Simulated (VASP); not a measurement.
# HgTe (P3_121) in VASP: further runs, part 2 of 2

VASP 6.6.1.

## (4) Single point, r2SCAN (biaxial strain in the a-b plane: -3.0 %)

File POSCAR:

```
HgTe
1.0
    4.5347790542      0.0000000000      0.0000000000
   -2.2673895271      3.9272338615      0.0000000000
    0.0000000000      0.0000000000     10.5730182993
Hg Te
3 3
Direct
    0.3213400014      0.3213400014      0.0000000000
    0.0000000000      0.6786599986      0.6666666667
    0.6786599986      0.0000000000      0.3333333333
    0.4803384156      0.4803384156      0.5000000000
    0.0000000000      0.5196615844      0.1666666667
    0.5196615844      0.0000000000      0.8333333333
```

File INCAR.step1:

```
PREC = Accurate ; ENCUT = 520
ISMEAR = 0 ; SIGMA = 0.02
LREAL = F ; LASPH = T
NELM = 100 ; NBANDS = 36
GGA = PE ; ALGO = Normal
EDIFF = 1E-4 ; LWAVE = T
LCHARG = F
```

File INCAR.step2:

```
PREC = Accurate ; ENCUT = 520
EDIFF = 1E-7 ; ISMEAR = 0
SIGMA = 0.02 ; LREAL = F
LASPH = T ; NELM = 100
ALGO = Normal ; ISIF = 2
LWAVE = F ; LCHARG = F
METAGGA = R2SCAN ; LMIXTAU = T
NBANDS = 36 ; ISTART = 1
```

File KPOINTS:

```
Automatic mesh
0
Gamma
  6 6 4
```

Potentials or basis: VASP PAW PBE potentials, release 64 (Hg, Te).

The run is started by

```sh
> cat potpaw_PBE.64/Hg/POTCAR potpaw_PBE.64/Te/POTCAR > POTCAR
> cp INCAR.step1 INCAR
> mpirun -np 1 vasp_std > vasp.out
> cp INCAR.step2 INCAR
> mpirun -np 1 vasp_std > vasp.out
```

OUTCAR:

```text
PREC = Accurate
   ENCUT = 520
   EDIFF = 1E-7
   ISMEAR = 0
   LREAL = F
   LASPH = T
   NELM = 100
   ISIF = 2
   METAGGA = R2SCAN
   ISTART = 1

 ion  position               nearest neighbor table
   1  0.321  0.321  0.000-   5 2.71   6 2.71   5 3.26   6 3.26   6 3.63   5 3.63
   2  0.000  0.679  0.667-   6 2.71   4 2.71   6 3.26   4 3.26   6 3.63   4 3.63
   3  0.679  0.000  0.333-   5 2.71   4 2.71   5 3.26   4 3.26   5 3.63   4 3.63
   4  0.480  0.480  0.500-   2 2.71   3 2.71   2 3.26   3 3.26   3 3.63   2 3.63
   5  0.000  0.520  0.167-   3 2.71   1 2.71   3 3.26   1 3.26   3 3.63   1 3.63
   6  0.520  0.000  0.833-   2 2.71   1 2.71   2 3.26   1 3.26   2 3.63   1 3.63

  LATTYP: Found a hexagonal cell.
 ALAT       =     4.5347790542
 C/A-ratio  =     2.3315398993

  Lattice vectors:

 A1 = (   4.5347790542,   0.0000000000,   0.0000000000)
 A2 = (  -2.2673895271,   3.9272338615,   0.0000000000)
 A3 = (   0.0000000000,   0.0000000000,  10.5730182993)

Analysis of symmetry for initial positions (statically):
=====================================================================
 Subroutine PRICEL returns:
 Original cell was already a primitive cell.

[... 184 lines left out ...]
 Fermi energy:         3.5074369825

 k-point     1 :       0.0000    0.0000    0.0000
  band No.  band energies     occupation
      1      -9.0495      2.00000
      2      -8.1509      2.00000
      3      -8.1509      2.00000
      4      -4.2716      2.00000
      5      -4.2716      2.00000
      6      -3.9893      2.00000
[... 925 lines left out ...]
     35       9.9794      0.00000
     36       9.9794      0.00000

------------------------ aborting loop because EDIFF is reached ----------------------------------------

  FORCE on cell =-STRESS in cart. coord.  units (eV):
  Direction    XX          YY          ZZ          XY          YZ          ZX
  --------------------------------------------------------------------------------------
  -------------------------------------------------------------------------------------
  Total        1.6147122      1.6147122      0.6108462      0.0000000      0.0000000      0.0000000
  in kB       13.7392754     13.7392754      5.1975729      0.0000000      0.0000000      0.0000000
  external PRESSURE =      10.8920412 kB  Pullay stress =       0.0000000 kB

 VOLUME and BASIS-vectors are now :
 -----------------------------------------------------------------------------
  energy-cutoff  :      520.00
  volume of cell :      188.30
      direct lattice vectors                 reciprocal lattice vectors
     4.534779054  0.000000000  0.000000000     0.220517910  0.127316075  0.000000000
    -2.267389527  3.927233861  0.000000000     0.000000000  0.254632150  0.000000000
     0.000000000  0.000000000 10.573018299     0.000000000  0.000000000  0.094580372

 POSITION                                       TOTAL-FORCE (eV/Angst)
 -----------------------------------------------------------------------------------
      0.72860      1.26198      0.00000         0.007272      0.012596      0.000000
     -1.53879      2.66526      7.04868         0.007272     -0.012596      0.000000
      3.07757      0.00000      3.52434        -0.014544      0.000000     -0.000000
      1.08911      1.88640      5.28651        -0.056419     -0.097721      0.000000
     -1.17828      2.04083      1.76217        -0.056419      0.097721     -0.000000
      2.35655      0.00000      8.81085         0.112839     -0.000000      0.000000
 -----------------------------------------------------------------------------------
    total drift:                                0.000003      0.000004      0.000000

  FREE ENERGIE OF THE ION-ELECTRON SYSTEM (eV)
  ---------------------------------------------------
  free  energy   TOTEN  =      -225.2327084038 eV

  energy  without entropy=     -225.2327084038  energy(sigma->0) =     -225.23270840
```

OUTCAR.step1:

```text
PREC = Accurate
   ENCUT = 520
   ISMEAR = 0
   LREAL = F
[... 1173 lines left out ...]
      3.07757      0.00000      3.52434        -0.044907     -0.000000      0.000000
      1.08911      1.88640      5.28651        -0.145678     -0.252322     -0.000000
     -1.17828      2.04083      1.76217        -0.145678      0.252322     -0.000000
      2.35655      0.00000      8.81085         0.291356     -0.000000     -0.000000
 -----------------------------------------------------------------------------------
    total drift:                                0.000003      0.000005      0.000000

  FREE ENERGIE OF THE ION-ELECTRON SYSTEM (eV)
  ---------------------------------------------------
  free  energy   TOTEN  =       -10.5001331838 eV

  energy  without entropy=      -10.5001331838  energy(sigma->0) =      -10.50013318
```

OSZICAR.step1:

```text
N       E                     dE             d eps       ncg     rms          rms(c)
DAV:   1     0.356526587631E+03    0.35653E+03   -0.23848E+04  1728   0.132E+03
DAV:   2     0.942063826790E+01   -0.34711E+03   -0.33531E+03  1832   0.304E+02
DAV:   3    -0.109227976977E+02   -0.20343E+02   -0.20157E+02  2052   0.711E+01
DAV:   4    -0.112263779610E+02   -0.30358E+00   -0.30302E+00  2088   0.755E+00
DAV:   5    -0.112295481770E+02   -0.31702E-02   -0.31701E-02  1888   0.864E-01    0.123E+01
DAV:   6    -0.105224255884E+02    0.70712E+00   -0.17954E+00  1856   0.111E+01    0.983E+00
DAV:   7    -0.105059638394E+02    0.16462E-01   -0.56343E-01  1864   0.321E+00    0.309E+00
DAV:   8    -0.105001592723E+02    0.58046E-02   -0.63793E-02  1820   0.195E+00    0.104E+00
DAV:   9    -0.105003309343E+02   -0.17166E-03   -0.72875E-03  1896   0.659E-01    0.235E-01
DAV:  10    -0.105001065829E+02    0.22435E-03   -0.87543E-04  1852   0.250E-01    0.763E-02
DAV:  11    -0.105001331838E+02   -0.26601E-04   -0.41682E-04  1784   0.132E-01
   1 F= -.10500133E+02 E0= -.10500133E+02  d E =-.353148E-13
```

It took 5.4 min on 1 thread of Intel Xeon 6975P-C (Granite Rapids), shared host; peak memory 0.43 GiB.

Results:

| Property | Result |
| --- | --- |
| Free energy | -225.2327 eV |
| Pressure | 1.1 GPa |
| Largest force | 0.113 eV/Å |
| Band gap on the k mesh | 0.73 eV (least direct gap 0.96 eV) |

Forces in eV/Å, atoms in the order of the input:
```
Hg   0.007  0.013  0.000
Hg   0.007 -0.013  0.000
Hg  -0.015  0.000  0.000
Te  -0.056 -0.098  0.000
Te  -0.056  0.098  0.000
Te   0.113  0.000  0.000
```

Stress tensor (GPa, compression positive):
```
1.37 0.00 0.00
0.00 1.37 0.00
0.00 0.00 0.52
```

Levels at points of the mesh, in eV from the valence-band top:
| k point | band 25 | band 26 | band 27 | band 28 | band 29 | band 30 |
| --- | --- | --- | --- | --- | --- | --- |
| (0.00, 0.00, 0.00) | -0.35 | -0.16 | -0.16 | 0.80 | 2.64 | 2.64 |
| (0.50, 0.00, 0.00) | -1.51 | -1.10 | -0.97 | 0.73 | 1.81 | 1.93 |
| (0.00, 0.00, 0.50) | -0.26 | -0.26 | 0.00 | 1.75 | 1.75 | 2.62 |
| (0.50, 0.00, 0.50) | -1.99 | -1.12 | -0.94 | 1.13 | 1.66 | 2.70 |

Caveat: the cell differs from its parent crystal (biaxial strain in the a-b plane: -3.0 %); the PAW data sets were made with another functional, which shifts forces and pressure a little; spin-orbit coupling is left out, which moves the levels of the heavy elements.

## (5) Single point, r2SCAN

This run uses another cell than the first one, of 31.37 Å³/atom.

File POSCAR:

```
HgTe
1.0
    4.5347790542      0.0000000000      0.0000000000
   -2.2673895271      3.9272338615      0.0000000000
    0.0000000000      0.0000000000     10.5699183407
Hg Te
3 3
Direct
    0.3266146159      0.3266146159      0.0000000000
    0.0000000000      0.6733853841      0.6666666667
    0.6733853841      0.0000000000      0.3333333333
    0.4763564236      0.4763564236      0.5000000000
    0.0000000000      0.5236435764      0.1666666667
    0.5236435764      0.0000000000      0.8333333333
```

File INCAR.step1:

```
PREC = Accurate
ENCUT = 520
ISMEAR = 0
SIGMA = 0.02
LREAL = False
LASPH = True
NELM = 100
NBANDS = 36
GGA = PE
ALGO = Normal
EDIFF = 1E-4
LWAVE = True
LCHARG = False
```

File INCAR.step2:

```
PREC = Accurate
ENCUT = 520
EDIFF = 1E-6
ISMEAR = 0
SIGMA = 0.02
LREAL = False
LASPH = True
NELM = 100
ALGO = Normal
ISIF = 2
LWAVE = False
LCHARG = True
METAGGA = R2SCAN
LMIXTAU = True
LELF = True
LVHAR = True
NBANDS = 36
ISTART = 1
```

File KPOINTS:

```
regular mesh
0
Gamma
  6 6 4
```

Potentials or basis: VASP PAW PBE potentials, release 64 (Hg, Te).

The run is started by

```sh
> cat potpaw_PBE.64/Hg/POTCAR potpaw_PBE.64/Te/POTCAR > POTCAR
> cp INCAR.step1 INCAR
> mpirun -np 1 vasp_std > vasp.out
> cp INCAR.step2 INCAR
> mpirun -np 1 vasp_std > vasp.out
```

OUTCAR:

```text
PREC = Accurate
   ENCUT = 520
   EDIFF = 1E-6
   ISMEAR = 0
   LREAL = False
   LASPH = True
   NELM = 100
   ISIF = 2
   METAGGA = R2SCAN
   ISTART = 1

 ion  position               nearest neighbor table
   1  0.327  0.327  0.000-   5 2.72   6 2.72   5 3.24   6 3.24   6 3.63   5 3.63
   2  0.000  0.673  0.667-   6 2.72   4 2.72   6 3.24   4 3.24   6 3.63   4 3.63
   3  0.673  0.000  0.333-   5 2.72   4 2.72   5 3.24   4 3.24   5 3.63   4 3.63
   4  0.476  0.476  0.500-   2 2.72   3 2.72   2 3.24   3 3.24   3 3.63   2 3.63
   5  0.000  0.524  0.167-   3 2.72   1 2.72   3 3.24   1 3.24   3 3.63   1 3.63
   6  0.524  0.000  0.833-   2 2.72   1 2.72   2 3.24   1 3.24   2 3.63   1 3.63

  LATTYP: Found a hexagonal cell.
 ALAT       =     4.5347790542
 C/A-ratio  =     2.3308563029

  Lattice vectors:

 A1 = (   4.5347790542,   0.0000000000,   0.0000000000)
 A2 = (  -2.2673895271,   3.9272338615,   0.0000000000)
 A3 = (   0.0000000000,   0.0000000000,  10.5699183407)

Analysis of symmetry for initial positions (statically):
=====================================================================
 Subroutine PRICEL returns:
 Original cell was already a primitive cell.

 Routine SETGRP: Setting up the symmetry group for a
 hexagonal supercell.

 Subroutine GETGRP returns: Found  6 space group operations
 (whereof  2 operations were pure point group operations)
 out of a pool of 24 trial point group operations.

The static configuration has the point symmetry C_2 .
 The point group associated with its full space group is D_3 .

Analysis of symmetry for dynamics (positions and initial velocities):
=====================================================================
 Subroutine PRICEL returns:
 Original cell was already a primitive cell.

 Routine SETGRP: Setting up the symmetry group for a
 hexagonal supercell.

[... 131 lines left out ...]
     AMIX     =   0.40;   BMIX     =  1.00
     AMIX_MAG =   1.60;   BMIX_MAG =  1.00
  volume/ion in A,a.u.               =      31.37       211.72
  Fermi-wavevector in a.u.,A,eV,Ry     =   1.079695  2.040328 15.860884  1.165742
  Thomas-Fermi vector in A             =   2.215667
   LORBIT       =      0    0 simple, 1 ext, 2 COOP (PROOUT), +10 PAW based schemes
   METAGGA = R2SCAN    functional components
   LHFCALC =     F    Hartree Fock is set to
   AEXX    =    0.0000 exact exchange contribution
   IVDW    =     0    specifies the selected vdW correction
   LEPSILON=     F    determine dielectric tensor
   LRPA    =     F    only Hartree local field effects (RPA)
 non-spin polarized calculation
 Gauss-broadening in eV      SIGMA  =   0.02
  energy-cutoff  :      520.00
  volume of cell :      188.24
 maximum number of plane-waves:      5121
 NGX is ok and might be reduce to    36
   NGX = 17   NGY = 17   NGZ = 39

 number of electron      53.9999999 magnetization

 Free energy of the ion-electron system (eV)
  ---------------------------------------------------
  ext. energy  EPLUGINS =         0.00000000
  ---------------------------------------------------
  free energy    TOTEN  =      -225.23726520 eV

  energy without entropy =     -225.23726520  energy(sigma->0) =     -225.23726520

 E-fermi :   3.5208     XC(G=0):  -9.8088

 val. band max:        3.4286333427   @ k =   0.0000   0.0000   0.5000
 cond. band min:       4.1313228666   @ k =   0.5000   0.0000   0.0000
 fundamental gap:      0.7026895239
 Fermi energy:         3.5208449726

 k-point     1 :       0.0000    0.0000    0.0000
  band No.  band energies     occupation
      1      -9.0221      2.00000
      2      -8.1343      2.00000
      3      -8.1343      2.00000
      4      -4.2400      2.00000
      5      -4.2400      2.00000
      6      -3.9668      2.00000
[... 925 lines left out ...]
     35       9.9953      0.00000
     36       9.9953      0.00000

------------------------ aborting loop because EDIFF is reached ----------------------------------------

  FORCE on cell =-STRESS in cart. coord.  units (eV):
  Direction    XX          YY          ZZ          XY          YZ          ZX
  --------------------------------------------------------------------------------------
  -------------------------------------------------------------------------------------
  Total        1.2635253      1.2635253      0.1990623     -0.0000000      0.0000000     -0.0000000
  in kB       10.7542468     10.7542468      1.6942800     -0.0000000      0.0000000     -0.0000000
  external PRESSURE =       7.7342579 kB  Pullay stress =       0.0000000 kB

 VOLUME and BASIS-vectors are now :
 -----------------------------------------------------------------------------
  energy-cutoff  :      520.00
  volume of cell :      188.24
      direct lattice vectors                 reciprocal lattice vectors
     4.534779054  0.000000000  0.000000000     0.220517910  0.127316075  0.000000000
    -2.267389527  3.927233861  0.000000000     0.000000000  0.254632150  0.000000000
     0.000000000  0.000000000 10.569918341     0.000000000  0.000000000  0.094608110

 POSITION                                       TOTAL-FORCE (eV/Angst)
 -----------------------------------------------------------------------------------
      0.74056      1.28269      0.00000         0.003983      0.006899     -0.000000
     -1.52683      2.64454      7.04661         0.003983     -0.006899     -0.000000
      3.05365      0.00000      3.52331        -0.007966     -0.000000      0.000000
      1.08009      1.87076      5.28496        -0.016571     -0.028702     -0.000000
     -1.18730      2.05647      1.76165        -0.016571      0.028702     -0.000000
      2.37461      0.00000      8.80827         0.033143     -0.000000     -0.000000
 -----------------------------------------------------------------------------------
    total drift:                               -0.000001     -0.000002      0.000000

  FREE ENERGIE OF THE ION-ELECTRON SYSTEM (eV)
  ---------------------------------------------------
  free  energy   TOTEN  =      -225.2372651973 eV

  energy  without entropy=     -225.2372651973  energy(sigma->0) =     -225.23726520
```

Wall time 4.2 min (1 thread of Intel Xeon 6975P-C (Granite Rapids), shared host); peak memory 0.43 GiB.

What came out:

```
Free energy            : -225.2373 eV
Pressure               : 0.8 GPa
Largest force          : 0.033 eV/Å
Band gap on the k mesh : 0.70 eV (least direct gap 0.90 eV)
```

Forces on the atoms (eV/Å):
```
Hg   0.004  0.007  0.000
Hg   0.004 -0.007  0.000
Hg  -0.008  0.000  0.000
Te  -0.017 -0.029  0.000
Te  -0.017  0.029  0.000
Te   0.033  0.000  0.000
```

Stress tensor (GPa, compression positive):
```
1.08 0.00 0.00
0.00 1.08 0.00
0.00 0.00 0.17
```

Caveat: the PAW data sets were made with another functional, which shifts forces and pressure a little; spin-orbit coupling is left out, which moves the levels of the heavy elements.

## (6) Overview

| cell | gap on the mesh (eV) | pressure (GPa) | largest force (eV/Å) |
| --- | --- | --- | --- |
| a = 4.675, b = 4.675, c = 10.386 Å, angles 90.0, 90.0, 120.0°, 6 atoms, atomic positions A | 0.94 | 0.1 | 0.04 |
| a = 4.535, b = 4.535, c = 10.570 Å, angles 90.0, 90.0, 120.0°, 6 atoms, atomic positions B | 0.70 | 0.8 | 0.03 |
| a = 4.535, b = 4.535, c = 10.573 Å, angles 90.0, 90.0, 120.0°, 6 atoms, atomic positions C | 0.73 | 1.1 | 0.11 |

Alike in all rows: task single point; level r2SCAN; potentials or basis VASP PAW PBE potentials, release 64 (Hg, Te); no spin polarisation; k mesh 6 × 6 × 4; cutoff (eV) 520; smearing gaussian 0.02 eV.

Caveats: the PAW data sets were made with another functional, which shifts forces and pressure a little; spin-orbit coupling is left out, which moves the levels of the heavy elements.

Total energies depend on the potentials used, so only differences within one code and one set of settings carry meaning.
